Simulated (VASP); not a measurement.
# Fe (P6_3/mmc) in VASP: single point with r2SCAN

Aim: the single point of Fe with r2SCAN.

All numbers are computed with VASP 6.6.1; they aren't measurements. Logs are shortened: lines on timing, memory, paths and dates and some standing lists are left out, and cuts for length are marked.

### Step 1. The cell of the first run

The structure is hexagonal, space group P6_3/mmc (No. 194). Conventional cell: a = 2.541 Å, b = 2.541 Å, c = 4.385 Å, α = 90.00°, β = 90.00°, γ = 120.00°. Fe (site symmetry -6m2) has 12 Fe at 2.54 to 2.64 Å within 3.4 Å.

This isn't the form of Fe at room conditions, which is bcc.

### Step 2. Single point, r2SCAN, collinear spin, ferromagnetic start

The input, POSCAR:

```
Fe
1.0
    2.5408993169      0.0000000000      0.0000000000
   -1.2704496585      2.2004833569      0.0000000000
    0.0000000000      0.0000000000      4.3850011512
Fe
2
Direct
    0.3333333333      0.6666666667      0.2500000000
    0.6666666667      0.3333333333      0.7500000000
```

The input, INCAR.step1:

```
  ALGO = Normal
  EDIFF = 1E-4
  ENCUT = 520
  GGA = PE
  ISMEAR = 0
  ISPIN = 2
  LASPH = T
  LCHARG = F
  LMAXMIX = 4
  LREAL = F
  LWAVE = T
  MAGMOM = 3.15 3.15
  NBANDS = 19
  NELM = 150
  PREC = Accurate
  SIGMA = 0.1
```

The input, INCAR.step2:

```
  ALGO = Normal
  EDIFF = 1E-6
  ENCUT = 520
  ISIF = 2
  ISMEAR = 0
  ISPIN = 2
  ISTART = 1
  LASPH = T
  LCHARG = F
  LMAXMIX = 4
  LMIXTAU = T
  LORBIT = 11
  LREAL = F
  LWAVE = F
  MAGMOM = 3.15 3.15
  METAGGA = R2SCAN
  NBANDS = 19
  NELM = 150
  PREC = Accurate
  SIGMA = 0.1
```

The input, KPOINTS:

```
k-points
0
Gamma
  18 18 10
```

Potentials or basis: VASP PAW PBE potentials, release 64 (Fe).

Started as:

```sh
$ cat potpaw_PBE.64/Fe/POTCAR > POTCAR
$ cp INCAR.step1 INCAR
$ mpirun -np 1 vasp_std > vasp.out
$ cp INCAR.step2 INCAR
$ mpirun -np 1 vasp_std > vasp.out
```

OUTCAR:

```text
EDIFF = 1E-6
   ENCUT = 520
   ISIF = 2
   ISMEAR = 0
   ISPIN = 2
   ISTART = 1
   LASPH = T
   LORBIT = 11
   LREAL = F
   METAGGA = R2SCAN
   NELM = 150
   PREC = Accurate

 ion  position               nearest neighbor table
   1  0.333  0.667  0.250-   2 2.64   2 2.64   2 2.64   2 2.64   2 2.64   2 2.64
   2  0.667  0.333  0.750-   1 2.64   1 2.64   1 2.64   1 2.64   1 2.64   1 2.64

  LATTYP: Found a hexagonal cell.
 ALAT       =     2.5408993169
 C/A-ratio  =     1.7257673777

  Lattice vectors:

 A1 = (   2.5408993169,   0.0000000000,   0.0000000000)
 A2 = (  -1.2704496585,   2.2004833569,   0.0000000000)
 A3 = (   0.0000000000,   0.0000000000,   4.3850011512)

Analysis of symmetry for initial positions (statically):
=====================================================================
 Subroutine PRICEL returns:
 Original cell was already a primitive cell.

 Routine SETGRP: Setting up the symmetry group for a
 hexagonal supercell.

 Subroutine GETGRP returns: Found 24 space group operations
 (whereof 12 operations were pure point group operations)
 out of a pool of 24 trial point group operations.

The static configuration has the point symmetry D_3d.
 The point group associated with its full space group is D_6h.

Analysis of symmetry for dynamics (positions and initial velocities):
=====================================================================
 Subroutine PRICEL returns:
 Original cell was already a primitive cell.

 Routine SETGRP: Setting up the symmetry group for a
 hexagonal supercell.

 Subroutine GETGRP returns: Found 24 space group operations
 (whereof 12 operations were pure point group operations)
 out of a pool of 24 trial point group operations.

The dynamic configuration has the point symmetry D_3d.
 The point group associated with its full space group is D_6h.

Analysis of structural, dynamic, and magnetic symmetry:
=====================================================================
 Subroutine PRICEL returns:
 Original cell was already a primitive cell.

 Routine SETGRP: Setting up the symmetry group for a
 hexagonal supercell.

 Subroutine GETGRP returns: Found 24 space group operations
 (whereof 12 operations were pure point group operations)
 out of a pool of 24 trial point group operations.

The overall configuration has the point symmetry D_3d.
 The point group associated with its full space group is D_6h.

 Subroutine INISYM returns: Found 24 space group operations
 (whereof 12 operations are pure point group operations),
 and found     1 'primitive' translations

----------------------------------------------------------------------------------------

                                     Primitive cell

  volume of cell :      24.5174

  direct lattice vectors                    reciprocal lattice vectors
     2.540899317  0.000000000  0.000000000     0.393561442  0.227222805  0.000000000
    -1.270449659  2.200483357  0.000000000     0.000000000  0.454445609  0.000000000
     0.000000000  0.000000000  4.385001151     0.000000000  0.000000000  0.228050111

  length of vectors
     2.540899317  2.540899317  4.385001151     0.454445609  0.454445609  0.228050111

  position of ions in fractional coordinates (direct lattice)
     0.333333333  0.666666667  0.250000000
     0.666666667  0.333333333  0.750000000

  ion indices of the primitive-cell ions
   primitive index   ion index
                 1           1
                 2           2

----------------------------------------------------------------------------------------

 KPOINTS: k-points

Automatic generation of k-mesh.
 Grid dimensions read from file:
 generate k-points for:   18   18   10

 Generating k-lattice:

  Cartesian coordinates                     Fractional coordinates (reciprocal lattice)
     0.021864525  0.012623489  0.000000000     0.055555556 -0.000000000  0.000000000
     0.000000000  0.025246978  0.000000000     0.000000000  0.055555556  0.000000000
     0.000000000  0.000000000  0.022805011     0.000000000  0.000000000  0.100000000

  Length of vectors
     0.025246978  0.025246978  0.022805011

  Shift w.r.t. Gamma in fractional coordinates (k-lattice)
     0.000000000  0.000000000  0.000000000

 Subroutine IBZKPT returns following result:
 ===========================================

 Found    222 irreducible k-points:

 Following reciprocal coordinates:
            Coordinates               Weight
  0.000000  0.000000  0.000000      1.000000
  0.055556 -0.000000  0.000000      6.000000
  0.111111 -0.000000  0.000000      6.000000
  0.166667 -0.000000  0.000000      6.000000
  0.222222  0.000000  0.000000      6.000000
  0.277778 -0.000000  0.000000      6.000000
[... 16 lines left out ...]
  0.333333  0.111111  0.000000     12.000000
  0.388889  0.111111  0.000000     12.000000
 [... further k-points ...]
   k-points           NKPTS =    222   k-points in BZ     NKDIM =    222   number of bands    NBANDS=     19
   number of dos      NEDOS =    301   number of ions     NIONS =      2
   total plane-waves  NPLWV =  14400
   dimension x,y,z NGX =    20 NGY =   20 NGZ =   36
   dimension x,y,z NGXF=    40 NGYF=   40 NGZF=   72
   ions per type =               2
   NGX,Y,Z   is equivalent  to a cutoff of  13.09, 13.09, 13.65 a.u.
   NGXF,Y,Z  is equivalent  to a cutoff of  26.17, 26.17, 27.30 a.u.
 SYSTEM =  unknown system
   PREC   = accura    normal or accurate (medium, high low for compatibility)
   ISTART =      1    job   : 0-new  1-cont  2-samecut
   ICHARG =      0    charge: 1-file 2-atom 10-const
   ISPIN  =      2    spin polarized calculation?
   LNONCOLLINEAR =      F non collinear calculations
   LSORBIT =      F    spin-orbit coupling
   LASPH  =      T    aspherical Exc in radial PAW
   ENCUT  =  520.0 eV  38.22 Ry    6.18 a.u.   4.72  4.72  8.15*2*pi/ulx,y,z
   NELM   =    150;   NELMIN=  2; NELMDL=  0     # of ELM steps
   EDIFF  = 0.1E-05   stopping-criterion for ELM
   LREAL  =      F    real-space projection
   EDIFFG = 0.1E-04   stopping-criterion for IOM
   NSW    =      0    number of steps for IOM
   IBRION =     -1    ionic relax: 0-MD 1-quasi-New 2-CG
   NFREE  =      0    steps in history (QN), initial steepest desc. (CG)
   ISIF   =      2    stress and relaxation
   ISYM   =      2    0-nonsym 1-usesym 2-fastsym
   POTIM  = 0.5000    time-step for ionic-motion
   TEBEG  =    0.0;   TEEND  =   0.0 temperature during run
   PSTRESS=    0.0 pullay stress
   NELECT =      16.0000    total number of electrons
   NUPDOWN=      -1.0000    fix difference up-down
   EMIN   =  10.00;   EMAX   =-10.00  energy-range for DOS
   EFERMI =   0.00;   METHOD = LEGACY
   ISMEAR =     0;   SIGMA  =   0.10  broadening in eV -4-tet -1-fermi 0-gaus
   EFERMI_NEDOS =   21; number of points for ismear=-14 and -15
   IALGO  =     38    algorithm
   IMIX   =      4    mixing-type and parameters
     AMIX     =   0.40;   BMIX     =  1.00
     AMIX_MAG =   1.60;   BMIX_MAG =  1.00
  volume/ion in A,a.u.               =      12.26        82.73
  Fermi-wavevector in a.u.,A,eV,Ry     =   1.420005  2.683420 27.434964  2.016413
  Thomas-Fermi vector in A             =   2.540965
   LORBIT       =     11    0 simple, 1 ext, 2 COOP (PROOUT), +10 PAW based schemes
   METAGGA = R2SCAN    functional components
   LHFCALC =     F    Hartree Fock is set to
   AEXX    =    0.0000 exact exchange contribution
   IVDW    =     0    specifies the selected vdW correction
   LEPSILON=     F    determine dielectric tensor
   LRPA    =     F    only Hartree local field effects (RPA)
 spin polarized calculation
 Gauss-broadening in eV      SIGMA  =   0.10
  energy-cutoff  :      520.00
  volume of cell :       24.52
 maximum number of plane-waves:       681
 NGX is ok and might be reduce to    20
   NGX =  9   NGY =  9   NGZ = 17

 number of electron      15.9999994 magnetization       5.6300420

 Free energy of the ion-electron system (eV)
  ---------------------------------------------------
  ext. energy  EPLUGINS =         0.00000000
  ---------------------------------------------------
  free energy    TOTEN  =       -28.39475468 eV

  energy without entropy =      -28.38410113  energy(sigma->0) =      -28.38942790

 E-fermi :   5.5566     XC(G=0): -13.7438

 val. band max:        5.5529297851   @ k =   0.4444   0.0556   0.0000
 cond. band min:       5.5566761537   @ k =   0.4444   0.1111   0.1000
 fundamental gap:      0.0037463687
 Fermi energy:         5.5566464104

 spin component 1

 k-point     1 :       0.0000    0.0000    0.0000
  band No.  band energies     occupation
      1      -3.2900      1.00000
      2       0.0272      1.00000
      3       2.1340      1.00000
      4       2.2122      1.00000
      5       2.2122      1.00000
      6       2.4380      1.00000
[... 11 lines left out ...]
     18      30.1023      0.00000
     19      31.0402      0.00000

 k-point     2 :       0.0556   -0.0000    0.0000
  band No.  band energies     occupation
      1      -3.1808      1.00000
      2       0.0997      1.00000
      3       2.0651      1.00000
      4       2.2643      1.00000
      5       2.2728      1.00000
      6       2.4110      1.00000
[... 11 lines left out ...]
     18      30.7441      0.00000
     19      32.4887      0.00000

 k-point     3 :       0.1111   -0.0000    0.0000
  band No.  band energies     occupation
      1      -2.8591      1.00000
      2       0.3003      1.00000
      3       1.9365      1.00000
      4       2.2973      1.00000
      5       2.4166      1.00000
      6       2.4328      1.00000
[... 434 lines left out ...]
      1       0.3315      1.00000
      2       0.5710      1.00000
      3       0.6224      1.00000
      4       1.9619      1.00000
      5       2.0413      1.00000
      6       2.2489      1.00000
[... 11 lines left out ...]
     18      25.1978      0.00000
     19      27.2459      0.00000

 k-point    24 :       0.3889    0.1111    0.0000
  band No.  band energies     occupation
      1       0.4215      1.00000
      2       0.4598      1.00000
      3       0.5497      1.00000
      4       1.9601      1.00000
      5       2.1169      1.00000
      6       2.3677      1.00000
[... 11 lines left out ...]
     18      24.9102      0.00000
     19      26.8817      0.00000

 [... further k-points ...]

 spin component 2

 k-point     1 :       0.0000    0.0000    0.0000
  band No.  band energies     occupation
      1      -3.6551      1.00000
      2       1.4245      1.00000
      3       4.2043      1.00000
      4       4.9932      1.00000
      5       5.8927      0.00000
      6       5.8927      0.00000
[... 11 lines left out ...]
     18      31.8573      0.00000
     19      32.4462      0.00000

 k-point     2 :       0.0556   -0.0000    0.0000
  band No.  band energies     occupation
      1      -3.5423      1.00000
      2       1.5144      1.00000
      3       4.1441      1.00000
      4       5.0075      1.00000
      5       5.8467      0.00002
      6       5.9552      0.00000
[... 11 lines left out ...]
     18      31.3455      0.00000
     19      33.5165      0.00000

 k-point     3 :       0.1111   -0.0000    0.0000
  band No.  band energies     occupation
      1      -3.2080      1.00000
      2       1.7721      1.00000
      3       3.9908      1.00000
      4       5.0142      1.00000
      5       5.7461      0.00369
      6       6.0413      0.00000
[... 434 lines left out ...]
      1       1.1256      1.00000
      2       3.1279      1.00000
      3       3.4206      1.00000
      4       3.9498      1.00000
      5       5.4804      0.85948
      6       5.8325      0.00005
[... 11 lines left out ...]
     18      25.6477      0.00000
     19      28.6824      0.00000

 k-point    24 :       0.3889    0.1111    0.0000
  band No.  band energies     occupation
      1       1.9270      1.00000
      2       2.9509      1.00000
      3       3.4251      1.00000
      4       3.8187      1.00000
      5       5.5927      0.30526
      6       5.7060      0.01734
[... 11 lines left out ...]
     18      25.3298      0.00000
     19      28.3159      0.00000

 [... further k-points ...]

------------------------ aborting loop because EDIFF is reached ----------------------------------------

  FORCE on cell =-STRESS in cart. coord.  units (eV):
  Direction    XX          YY          ZZ          XY          YZ          ZX
  --------------------------------------------------------------------------------------
  -------------------------------------------------------------------------------------
  Total       -0.0741427     -0.0741427     -0.0239555      0.0000000      0.0000000      0.0000000
  in kB       -4.8451107     -4.8451107     -1.5654521      0.0000000      0.0000000      0.0000000
  external PRESSURE =      -3.7518912 kB  Pullay stress =       0.0000000 kB

 VOLUME and BASIS-vectors are now :
 -----------------------------------------------------------------------------
  energy-cutoff  :      520.00
  volume of cell :       24.52
      direct lattice vectors                 reciprocal lattice vectors
     2.540899317  0.000000000  0.000000000     0.393561442  0.227222805  0.000000000
    -1.270449659  2.200483357  0.000000000     0.000000000  0.454445609  0.000000000
     0.000000000  0.000000000  4.385001151     0.000000000  0.000000000  0.228050111

 POSITION                                       TOTAL-FORCE (eV/Angst)
 -----------------------------------------------------------------------------------
     -0.00000      1.46699      1.09625        -0.000000      0.000000      0.000000
      1.27045      0.73349      3.28875         0.000000     -0.000000      0.000000
 -----------------------------------------------------------------------------------
    total drift:                               -0.000000      0.000000     -0.000000

  FREE ENERGIE OF THE ION-ELECTRON SYSTEM (eV)
  ---------------------------------------------------
  free  energy   TOTEN  =       -28.3947546818 eV

  energy  without entropy=      -28.3841011273  energy(sigma->0) =      -28.38942790

 total charge

# of ion       s       p       d       tot
------------------------------------------
    1        0.479   0.516   6.140   7.134
    2        0.479   0.516   6.140   7.134
--------------------------------------------------
tot          0.957   1.032  12.280  14.269

 magnetization (x)

# of ion       s       p       d       tot
------------------------------------------
    1       -0.007  -0.071   2.935   2.856
    2       -0.007  -0.071   2.935   2.856
--------------------------------------------------
tot         -0.014  -0.143   5.870   5.713
```

Wall time 20 min (1 thread of Intel Xeon 8259CL, shared host); peak memory 0.27 GiB.

What came out:

| Quantity | Value |
| --- | --- |
| Free energy | -28.3948 eV |
| Pressure | -0.4 GPa |
| Net moment | 5.63 μB per cell |
| Site moments | Fe +2.86 μB |
| Valence electrons inside the program's atomic spheres | Fe 7.13 |

Stress tensor (GPa, compression positive):
```
-0.48  0.00  0.00
 0.00 -0.48  0.00
 0.00  0.00 -0.16
```

Caveat: the PAW data sets were made with another functional, which shifts forces and pressure a little.
